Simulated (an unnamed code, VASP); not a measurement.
## Two plane-wave programs on Cd3O2

INCAR

```
PREC = Accurate ; ENCUT = 700
EDIFF = 1E-6 ; ISMEAR = 0
SIGMA = 0.1 ; LREAL = F
LASPH = T ; NELM = 120
ALGO = Normal ; ISIF = 2
LWAVE = F ; LCHARG = F
GGA = PE ; NBANDS = 44
GGA_COMPAT = F
```

The input KPOINTS:

```
regular mesh
0
Gamma
  6 6 2
```

The input POSCAR:

```
Cd3O2
1.0
    3.3424647150      0.0000000000      0.0000000000
   -1.6712323575      2.8946593544      0.0000000000
    0.0000000000      0.0000000000      8.5189497222
Cd O
3 2
Direct
    0.0000000000      0.0000000000      0.3416594819
    0.0000000000      0.0000000000      0.6583405181
    0.0000000000      0.0000000000      0.0000000000
    0.3333333333      0.6666666667      0.8311462158
    0.6666666667      0.3333333333      0.1688537842
```

Input for the unnamed code:

```yaml
crystal:
  lattice:
    - [3.342464715, 0.0, 0.0]
    - [-1.6712323575, 2.8946593544, 0.0]
    - [0.0, 0.0, 8.5189497222]
  atoms:
    - { symbol: Cd, position: [0.0, 0.0, 0.3416594819] }
    - { symbol: Cd, position: [0.0, 0.0, 0.6583405181] }
    - { symbol: Cd, position: [0.0, 0.0, 0.0] }
    - { symbol: O, position: [0.3333333333, 0.6666666667, 0.8311462158] }
    - { symbol: O, position: [0.6666666667, 0.3333333333, 0.1688537842] }
basis:
  ecutwfc: 420
kpoints:
  mp_grid: { grid: [6, 6, 2] }
hamiltonian:
  xc: pbe
scf:
  occupations: { method: gaussian, width: 0.1 }
  lower_state_search: "off"
output:
  forces: true
  stress: true
  eigenvalues: true
```

Alike in both runs: task single point; functional PBE; k mesh 6 × 6 × 2; occupations gaussian, width 0.1 eV; no spin polarisation.

|  | VASP | unnamed code |
| --- | --- | --- |
| version | VASP 6.6.1 | unnamed code |
| potentials or method | VASP PAW PBE potentials, release 64 (Cd_sv_GW, O) | scalar-relativistic, plane waves, PAW |
| plane-wave cutoff (eV) | 700 | 420 |
| valence electrons in the cell | 72 | 72 |

|  | VASP | unnamed code | unnamed code less VASP |
| --- | --- | --- | --- |
| gap on the k mesh at the Fermi level (eV) | none | none | - |
| pressure (GPa) | -0.7 | -0.6 | +0.12 |
| traceless stress, the component that is largest in VASP (GPa) | 0.93 | 0.93 | 0.000 |
| rms of the force components (eV/Å) | 0.048 | 0.050 | +0.0022 |

Atom by atom the forces differ by 0.002 eV/Å (rms over components). A gap of «none» marks a metal or a gap that the smearing closes. The functional is the same, so the differences come from potentials, cutoffs and numerics.

The k mesh is coarse, so the values compare programs but aren't converged.

Time and hardware:

|  | unnamed code | VASP |
| --- | --- | --- |
| wall time | 2.3 s | not given |
| run on | 1 thread | 1 core |
| processor | Arm Neoverse V2 | Intel Xeon Platinum 8259CL (Skylake/Cascade Lake) |
| launch command | `dft run input.yaml --threads 1 --pin off --max-ram 2560MiB --backend cpu --events-out ev --progress --plain --runs-dir out` | `mpirun -np 1 vasp_std > vasp.out` |

Each run was timed once on a shared host, so it is rough. A time includes anything else that the run computed. The unnamed code was a development build. These times show the scale of the cost.
